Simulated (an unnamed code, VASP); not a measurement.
# One calculation of Cr, two programs

```xyz
1
Lattice="2.2514 0.0000 0.0000 0.0000 2.2514 0.0000 0.0000 0.0000 2.2514" Properties=species:S:1:pos:R:3 pbc="T T T"
Cr    0.0000    0.0000    0.0000
```

Alike in both runs: task single point; functional LDA; k mesh 15 × 15 × 15; occupations fermi-dirac, width 0.1 eV; no spin polarisation.

|  | VASP | unnamed code |
| --- | --- | --- |
| version | VASP 6.6.1 | unnamed code |
| potentials or method | VASP PAW LDA potentials, release 64 (Cr_pv), cutoff 520 eV | plane waves (420 eV) with PAW, scalar-relativistic |
| valence electrons in the cell | 12 | 14 |

```csv
,VASP,unnamed code,unnamed code less VASP
pressure (GPa),10.9,10.3,-0.57
```

LDA's correlation is that of Perdew and Zunger in VASP and of Perdew and Wang (1992) in the unnamed code. VASP's potentials hold 12 valence electrons a cell and the unnamed code's 14, so a difference there can come from the potentials and not from the codes.

Run times:

|  | VASP | unnamed code |
| --- | --- | --- |
| wall time | not given | 0.69 s |
| run on | 1 core | 2 threads |
| processor | Intel Xeon 8259CL | Intel Xeon Platinum 8375C (Ice Lake) |
| launch command | `mpirun -np 1 vasp_std > vasp.out` | `dft run input.yaml --threads 2 --pin off --max-ram 5120MiB --backend cpu --events-out ev --progress --plain --runs-dir out` |

Each run was timed once on a shared host, so it is rough. A run may also have computed things that aren't shown. The unnamed code was a development build.
